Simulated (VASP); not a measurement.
A run of VASP 6.6.1 is set up as follows.

File INCAR:

```
ALGO = Normal
EDIFF = 1E-6
ENCUT = 500
GGA = CA
GGA_COMPAT = F
ISIF = 2
ISMEAR = 0
LASPH = T
LCHARG = T
LORBIT = 11
LORBMOM = T
LREAL = F
LSORBIT = T
LVHAR = T
LWAVE = F
MAGMOM = 0 0 0 0 0 0
NBANDS = 30
NELM = 200
PREC = Accurate
SIGMA = 0.01
```

KPOINTS

```
k-points
0
Gamma
  8 8 8
```

POSCAR

```
ZnSe
1.0
    0.0000000000      2.7837585820      2.7837585820
    2.7837585820      0.0000000000      2.7837585820
    2.7837585820      2.7837585820      0.0000000000
Zn Se
1 1
Direct
    0.0017961328      0.0017961328      0.0017961328
    0.7500000000      0.7500000000      0.7500000000
```

Potentials or basis: VASP PAW LDA potentials, release 64 (Zn, Se).

Launch:

```sh
$ cat potpaw_LDA.64/Zn/POTCAR potpaw_LDA.64/Se/POTCAR > POTCAR
$ mpirun -np 1 vasp_ncl > vasp.out
```

Problem. Estimate the pressure.

Solution. 0.4 GPa.

Problem. Estimate the largest force.

Solution. 0.106 eV/Å.

Problem. Estimate the net moment.

Solution. 0.00 μB per cell.

Moments on the atoms (μB; x, y, z):
```
Zn  0.00 0.00 0.00
Se  0.00 0.00 0.00
```

Caveat: the cell differs from its parent crystal (atom 1 moved by [0.01, 0.01, 0.01] A).

The LDA single point with spin-orbit coupling behind this (2 atoms in its input) took 11 min of wall time on one MPI rank of virtual AMD Turin. The host was shared with other jobs, which can slow a run.
